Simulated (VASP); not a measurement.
# AlN (an interface model) in VASP: single point with PBE

Aim: the single point of AlN (an interface model) with PBE.

All numbers are computed with VASP 6.6.1; they aren't measurements. Logs are shortened: lines on timing, memory, paths and dates and some standing lists are left out, and cuts for length are marked.

## 1. The cell of the first run

The cell holds layers of an interface, 16 atoms: a = 3.113 Å, b = 3.113 Å, c = 20.287 Å, α = 90.00°, β = 90.00°, γ = 120.00°.

## 2. Single point, PBE

INCAR reads:

```
PREC     = Accurate       # precision mode
ENCUT    = 520            # plane-wave cutoff, eV
EDIFF    = 1E-6           # SCF threshold, eV
ISMEAR   = 0              # smearing method
SIGMA    = 0.03           # smearing width, eV
LREAL    = False          # projectors in reciprocal space
LASPH    = True           # aspherical terms in the spheres
NELM     = 120            # most SCF steps
ALGO     = Normal         # electronic algorithm
ISIF     = 2              # what is computed and relaxed
LWAVE    = False          # write WAVECAR
LCHARG   = False          # write CHGCAR
GGA      = PE             # functional
NBANDS   = 46             # bands
GGA_COMPAT= False
```

KPOINTS reads:

```
Automatic mesh
0
Gamma
  15 15 2
```

POSCAR reads:

```
AlN
1.0
    3.1130547497      0.0000000290      0.0000000000
   -1.5565274000      2.6959844821      0.0000000000
    0.0000000000      0.0000000000     20.2870555463
Al N
8 8
Direct
    0.0000000000      0.0000000000      0.0002135261
    0.3333333333      0.6666666667      0.1244785240
    0.6666666667      0.3333333333      0.2497526299
    0.0000000000      0.0000000000      0.3749840821
    0.3333333333      0.6666666667      0.5002135261
    0.0000000000      0.0000000000      0.6244785240
    0.6666666667      0.3333333333      0.7497526299
    0.3333333333      0.6666666667      0.8749840821
    0.0000000000      0.0000000000      0.0938724615
    0.3333333333      0.6666666667      0.2186529658
    0.6666666667      0.3333333333      0.3439136486
    0.0000000000      0.0000000000      0.4691318839
    0.3333333333      0.6666666667      0.5938724615
    0.0000000000      0.0000000000      0.7186529658
    0.6666666667      0.3333333333      0.8439136486
    0.3333333333      0.6666666667      0.9691318839
```

Potentials or basis: VASP PAW PBE potentials, release 64 (Al, N).

Started as:

```
> cat potpaw_PBE.64/Al/POTCAR potpaw_PBE.64/N/POTCAR > POTCAR
> mpirun -np 1 vasp_std > vasp.out
```

OUTCAR:

```text
PREC = Accurate
   ENCUT = 520
   EDIFF = 1E-6
   ISMEAR = 0
   LREAL = False
   LASPH = True
   NELM = 120
   ISIF = 2
   GGA = PE

 ion  position               nearest neighbor table
   1  0.000  0.000  0.000-   9 1.90  16 1.90  16 1.90  16 1.90   2 3.10   2 3.10   2 3.10   8 3.11
                             8 3.11   8 3.11
   2  0.333  0.667  0.124-   9 1.90   9 1.90   9 1.90  10 1.91   1 3.10   1 3.10   1 3.10   3 3.11
                             3 3.11   3 3.11
   3  0.667  0.333  0.250-  10 1.90  10 1.90  10 1.90  11 1.91   4 3.11   4 3.11   4 3.11   2 3.11
                             2 3.11   2 3.11
   4  0.000  0.000  0.375-  11 1.90  11 1.90  11 1.90  12 1.91   5 3.11   5 3.11   5 3.11   3 3.11
                             3 3.11   3 3.11
   5  0.333  0.667  0.500-  13 1.90  12 1.90  12 1.90  12 1.90   6 3.10   6 3.10   6 3.10   4 3.11
                             4 3.11   4 3.11
   6  0.000  0.000  0.624-  13 1.90  13 1.90  13 1.90  14 1.91   5 3.10   5 3.10   5 3.10   7 3.11
                             7 3.11   7 3.11
   7  0.667  0.333  0.750-  14 1.90  14 1.90  14 1.90  15 1.91   8 3.11   8 3.11   8 3.11   6 3.11
                             6 3.11   6 3.11
   8  0.333  0.667  0.875-  15 1.90  15 1.90  15 1.90  16 1.91   1 3.11   1 3.11   1 3.11   7 3.11
                             7 3.11   7 3.11
   9  0.000  0.000  0.094-   1 1.90   2 1.90   2 1.90   2 1.90
  10  0.333  0.667  0.219-   3 1.90   3 1.90   3 1.90   2 1.91
  11  0.667  0.333  0.344-   4 1.90   4 1.90   4 1.90   3 1.91
  12  0.000  0.000  0.469-   5 1.90   5 1.90   5 1.90   4 1.91
  13  0.333  0.667  0.594-   5 1.90   6 1.90   6 1.90   6 1.90
  14  0.000  0.000  0.719-   7 1.90   7 1.90   7 1.90   6 1.91
  15  0.667  0.333  0.844-   8 1.90   8 1.90   8 1.90   7 1.91
  16  0.333  0.667  0.969-   1 1.90   1 1.90   1 1.90   8 1.91

  LATTYP: Found a hexagonal cell.
 ALAT       =     3.1130547497
 C/A-ratio  =     6.5167679908

  Lattice vectors:

 A1 = (   3.1130547497,   0.0000000290,   0.0000000000)
 A2 = (  -1.5565274000,   2.6959844821,   0.0000000000)
 A3 = (   0.0000000000,   0.0000000000,  20.2870555463)

Analysis of symmetry for initial positions (statically):
=====================================================================
 Subroutine PRICEL returns:
 Original cell was already a primitive cell.

 Routine SETGRP: Setting up the symmetry group for a
 hexagonal supercell.

 Subroutine GETGRP returns: Found 12 space group operations
 (whereof  6 operations were pure point group operations)
 out of a pool of 24 trial point group operations.

The static configuration has the point symmetry C_3v.
 The point group associated with its full space group is C_6v.

Analysis of symmetry for dynamics (positions and initial velocities):
=====================================================================
 Subroutine PRICEL returns:
 Original cell was already a primitive cell.

 Routine SETGRP: Setting up the symmetry group for a
 hexagonal supercell.

 Subroutine GETGRP returns: Found 12 space group operations
 (whereof  6 operations were pure point group operations)
 out of a pool of 24 trial point group operations.

The dynamic configuration has the point symmetry C_3v.
 The point group associated with its full space group is C_6v.

 Subroutine INISYM returns: Found 12 space group operations
 (whereof  6 operations are pure point group operations),
 and found     1 'primitive' translations

----------------------------------------------------------------------------------------

                                     Primitive cell

  volume of cell :     170.2641

  direct lattice vectors                    reciprocal lattice vectors
     3.113054750  0.000000029  0.000000000     0.321227885  0.185461010  0.000000000
    -1.556527400  2.695984482  0.000000000    -0.000000003  0.370922014  0.000000000
     0.000000000  0.000000000 20.287055546     0.000000000  0.000000000  0.049292516

  length of vectors
     3.113054750  3.113054750 20.287055546     0.370922014  0.370922014  0.049292516

  position of ions in fractional coordinates (direct lattice)
     0.000000000  0.000000000  0.000213526
     0.333333333  0.666666667  0.124478524
     0.666666667  0.333333333  0.249752630
     0.000000000  0.000000000  0.374984082
     0.333333333  0.666666667  0.500213526
     0.000000000  0.000000000  0.624478524
[... 8 lines left out ...]
     0.666666667  0.333333333  0.843913649
     0.333333333  0.666666667  0.969131884

  ion indices of the primitive-cell ions
   primitive index   ion index
                 1           1
                 2           2
                 3           3
                 4           4
                 5           5
                 6           6
[... 8 lines left out ...]
                15          15
                16          16

----------------------------------------------------------------------------------------

 KPOINTS: Automatic mesh

Automatic generation of k-mesh.
 Grid dimensions read from file:
 generate k-points for:   15   15    2

 Generating k-lattice:

  Cartesian coordinates                     Fractional coordinates (reciprocal lattice)
     0.021415192  0.012364067  0.000000000     0.066666667  0.000000000  0.000000000
    -0.000000000  0.024728134  0.000000000     0.000000000  0.066666667  0.000000000
     0.000000000  0.000000000  0.024646258     0.000000000  0.000000000  0.500000000

  Length of vectors
     0.024728134  0.024728134  0.024646258

  Shift w.r.t. Gamma in fractional coordinates (k-lattice)
     0.000000000  0.000000000  0.000000000

 Subroutine IBZKPT returns following result:
 ===========================================

 Found     54 irreducible k-points:

 Following reciprocal coordinates:
            Coordinates               Weight
  0.000000  0.000000  0.000000      1.000000
  0.066667 -0.000000  0.000000      6.000000
  0.133333  0.000000  0.000000      6.000000
  0.200000  0.000000  0.000000      6.000000
  0.266667  0.000000  0.000000      6.000000
  0.333333  0.000000  0.000000      6.000000
[... 16 lines left out ...]
  0.333333  0.200000  0.000000     12.000000
  0.400000  0.200000  0.000000      6.000000
 [... further k-points ...]
   k-points           NKPTS =     54   k-points in BZ     NKDIM =     54   number of bands    NBANDS=     46
   number of dos      NEDOS =    301   number of ions     NIONS =     16
   total plane-waves  NPLWV =  92160
   dimension x,y,z NGX =    24 NGY =   24 NGZ =  160
   dimension x,y,z NGXF=    48 NGYF=   48 NGZF=  320
   ions per type =               8   8
   NGX,Y,Z   is equivalent  to a cutoff of  12.82, 12.82, 13.11 a.u.
   NGXF,Y,Z  is equivalent  to a cutoff of  25.63, 25.63, 26.22 a.u.
 SYSTEM =  unknown system
   PREC   = accura    normal or accurate (medium, high low for compatibility)
   ISTART =      0    job   : 0-new  1-cont  2-samecut
   ICHARG =      2    charge: 1-file 2-atom 10-const
   ISPIN  =      1    spin polarized calculation?
   LNONCOLLINEAR =      F non collinear calculations
   LSORBIT =      F    spin-orbit coupling
   LASPH  =      T    aspherical Exc in radial PAW
   ENCUT  =  520.0 eV  38.22 Ry    6.18 a.u.   5.79  5.79 37.72*2*pi/ulx,y,z
   NELM   =    120;   NELMIN=  2; NELMDL= -5     # of ELM steps
   EDIFF  = 0.1E-05   stopping-criterion for ELM
   LREAL  =      F    real-space projection
   EDIFFG = 0.1E-04   stopping-criterion for IOM
   NSW    =      0    number of steps for IOM
   IBRION =     -1    ionic relax: 0-MD 1-quasi-New 2-CG
   NFREE  =      0    steps in history (QN), initial steepest desc. (CG)
   ISIF   =      2    stress and relaxation
   ISYM   =      2    0-nonsym 1-usesym 2-fastsym
   POTIM  = 0.5000    time-step for ionic-motion
   TEBEG  =    0.0;   TEEND  =   0.0 temperature during run
   PSTRESS=    0.0 pullay stress
   NELECT =      64.0000    total number of electrons
   NUPDOWN=      -1.0000    fix difference up-down
   EMIN   =  10.00;   EMAX   =-10.00  energy-range for DOS
   EFERMI =   0.00;   METHOD = LEGACY
   ISMEAR =     0;   SIGMA  =   0.03  broadening in eV -4-tet -1-fermi 0-gaus
   EFERMI_NEDOS =   21; number of points for ismear=-14 and -15
   IALGO  =     38    algorithm
   IMIX   =      4    mixing-type and parameters
     AMIX     =   0.40;   BMIX     =  1.00
     AMIX_MAG =   1.60;   BMIX_MAG =  1.00
  volume/ion in A,a.u.               =      10.64        71.81
  Fermi-wavevector in a.u.,A,eV,Ry     =   1.181482  2.232677 18.992368  1.395900
  Thomas-Fermi vector in A             =   2.317755
   LORBIT       =      0    0 simple, 1 ext, 2 COOP (PROOUT), +10 PAW based schemes
   GGA     = PE    functional components
   LHFCALC =     F    Hartree Fock is set to
   AEXX    =    0.0000 exact exchange contribution
   IVDW    =     0    specifies the selected vdW correction
   LEPSILON=     F    determine dielectric tensor
   LRPA    =     F    only Hartree local field effects (RPA)
 non-spin polarized calculation
 Gauss-broadening in eV      SIGMA  =   0.03
  energy-cutoff  :      520.00
  volume of cell :      170.26
 maximum number of plane-waves:      4616
 NGX is ok and might be reduce to    24
   NGX = 11   NGY = 11   NGZ = 75

 number of electron      63.9999992 magnetization

 Free energy of the ion-electron system (eV)
  ---------------------------------------------------
  ext. energy  EPLUGINS =         0.00000000
  ---------------------------------------------------
  free energy    TOTEN  =      -118.85843617 eV

  energy without entropy =     -118.85843617  energy(sigma->0) =     -118.85843617

 E-fermi :   5.9990     XC(G=0): -10.8385

 val. band max:        5.8048871168   @ k =   0.0000   0.0000   0.0000
 cond. band min:       9.4820644783   @ k =   0.4667   0.0000   0.0000
 fundamental gap:      3.6771773614
 Fermi energy:         5.9989716697

 k-point     1 :       0.0000    0.0000    0.0000
  band No.  band energies     occupation
      1      -9.0941      2.00000
      2      -8.9046      2.00000
      3      -8.8339      2.00000
      4      -8.2661      2.00000
      5      -8.2480      2.00000
      6      -7.5133      2.00000
[... 36 lines left out ...]
     43      16.0111      0.00000
     44      16.2928      0.00000
[... 1040 lines left out ...]
      4      -6.7144      2.00000
      5      -6.6999      2.00000
      6      -6.5788      2.00000
[... 36 lines left out ...]
     43      14.8098      0.00000
     44      15.0515      0.00000

 [... further k-points ...]

 [bands above 44 left out]

------------------------ aborting loop because EDIFF is reached ----------------------------------------

  FORCE on cell =-STRESS in cart. coord.  units (eV):
  Direction    XX          YY          ZZ          XY          YZ          ZX
  --------------------------------------------------------------------------------------
  -------------------------------------------------------------------------------------
  Total        0.3501648      0.3501648     -0.1525354     -0.0000000      0.0000000      0.0000000
  in kB        3.2950336      3.2950336     -1.4353511     -0.0000000      0.0000000      0.0000000
  external PRESSURE =       1.7182387 kB  Pullay stress =       0.0000000 kB

 VOLUME and BASIS-vectors are now :
 -----------------------------------------------------------------------------
  energy-cutoff  :      520.00
  volume of cell :      170.26
      direct lattice vectors                 reciprocal lattice vectors
     3.113054750  0.000000029  0.000000000     0.321227885  0.185461010  0.000000000
    -1.556527400  2.695984482  0.000000000    -0.000000003  0.370922014  0.000000000
     0.000000000  0.000000000 20.287055546     0.000000000  0.000000000  0.049292516

 POSITION                                       TOTAL-FORCE (eV/Angst)
 -----------------------------------------------------------------------------------
      0.00000      0.00000      0.00433        -0.000000      0.000000     -0.001879
     -0.00000      1.79732      2.52530        -0.000000     -0.000000      0.000331
      1.55653      0.89866      5.06675         0.000000      0.000000      0.000741
      0.00000      0.00000      7.60732        -0.000000      0.000000      0.001577
     -0.00000      1.79732     10.14786        -0.000000      0.000000     -0.001879
      0.00000      0.00000     12.66883         0.000000      0.000000      0.000331
[... 8 lines left out ...]
      1.55653      0.89866     17.12052         0.000000     -0.000000     -0.001522
     -0.00000      1.79732     19.66083         0.000000     -0.000000     -0.000478
 -----------------------------------------------------------------------------------
    total drift:                               -0.000000     -0.000000      0.001404

  FREE ENERGIE OF THE ION-ELECTRON SYSTEM (eV)
  ---------------------------------------------------
  free  energy   TOTEN  =      -118.8584361696 eV

  energy  without entropy=     -118.8584361696  energy(sigma->0) =     -118.85843617
```

Wall time 9.1 min (1 thread of Oxide Virtual Turin-like, shared host); peak memory 0.43 GiB.

What came out:

```yaml
Free_energy: -118.8584 eV
Pressure: 0.2 GPa
Band_gap_on_the_k_mesh: 3.68 eV (least direct gap 4.02 eV)
```

Forces in eV/Å, atoms in the order of the input:
```
Al   0.000  0.000 -0.002
Al   0.000  0.000  0.000
Al   0.000  0.000  0.001
Al   0.000  0.000  0.002
Al   0.000  0.000 -0.002
Al   0.000  0.000  0.000
Al   0.000  0.000  0.001
Al   0.000  0.000  0.002
N    0.000  0.000  0.002
N    0.000  0.000 -0.001
N    0.000  0.000 -0.002
N    0.000  0.000  0.000
N    0.000  0.000  0.002
N    0.000  0.000 -0.001
N    0.000  0.000 -0.002
N    0.000  0.000  0.000
```

Stress tensor (GPa, compression positive):
```
 0.33  0.00  0.00
 0.00  0.33  0.00
 0.00  0.00 -0.14
```

Levels at points of the mesh, in eV from the valence-band top:
| k point | band 28 | band 29 | band 30 | band 31 | band 32 | band 33 | band 34 | band 35 | band 36 | band 37 |
| --- | --- | --- | --- | --- | --- | --- | --- | --- | --- | --- |
| (0.00, 0.00, 0.00) | -0.09 | -0.09 | -0.03 | -0.03 | 0.00 | 4.02 | 4.92 | 5.03 | 6.23 | 6.37 |
| (0.00, 0.00, 0.50) | -0.20 | -0.05 | -0.05 | -0.05 | -0.05 | 4.32 | 4.32 | 5.69 | 5.69 | 6.70 |
